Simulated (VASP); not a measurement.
A run of VASP 6.6.1:

The input INCAR:

```
  PREC = Accurate
  ENCUT = 520
  EDIFF = 1E-7
  ISMEAR = 0
  SIGMA = 0.1
  LREAL = False
  LASPH = True
  NELM = 80
  ALGO = Normal
  ISIF = 2
  LWAVE = False
  LCHARG = True
  GGA = PE
  LELF = True
  LVHAR = True
  NBANDS = 37
```

File KPOINTS:

```
Automatic mesh
0
Gamma
  4 4 4
```

POSCAR

```
GeCl2
1.0
    5.6191686404     -0.0157410954     -0.0170161703
    2.5682660111      5.9540721315     -0.0608871903
    2.6246538905      0.4210310394      6.5328186732
Ge Cl
2 4
Direct
    0.8682855364      0.6691472699      0.5424273770
    0.0967454369      0.8293276957      0.9647404614
    0.6902404021      0.8643389113      0.8835192442
    0.7798187182      0.0100030823      0.3595690140
    0.4166788633      0.6432638896      0.6138911695
    0.1482310431      0.4839191511      0.1358527339
```

Potentials or basis: VASP PAW PBE potentials, release 64 (Ge_d, Cl).

The run is started by

```sh
$ cat potpaw_PBE.64/Ge_d/POTCAR potpaw_PBE.64/Cl/POTCAR > POTCAR
$ mpirun -np 1 vasp_std > vasp.out
```

Hardware: 1 thread of Intel(R) Xeon(R) Platinum 8259CL CPU @ 2.50GHz (Skylake/Cascade Lake), with other jobs on the host.

Question: How long does it take, and how much memory?

Answer: Wall time 7 min on 1 thread of Intel(R) Xeon(R) Platinum 8259CL CPU @ 2.50GHz (Skylake/Cascade Lake) (shared host), peak memory 0.45 GiB. Counts: scf iterations 15, k points 36.
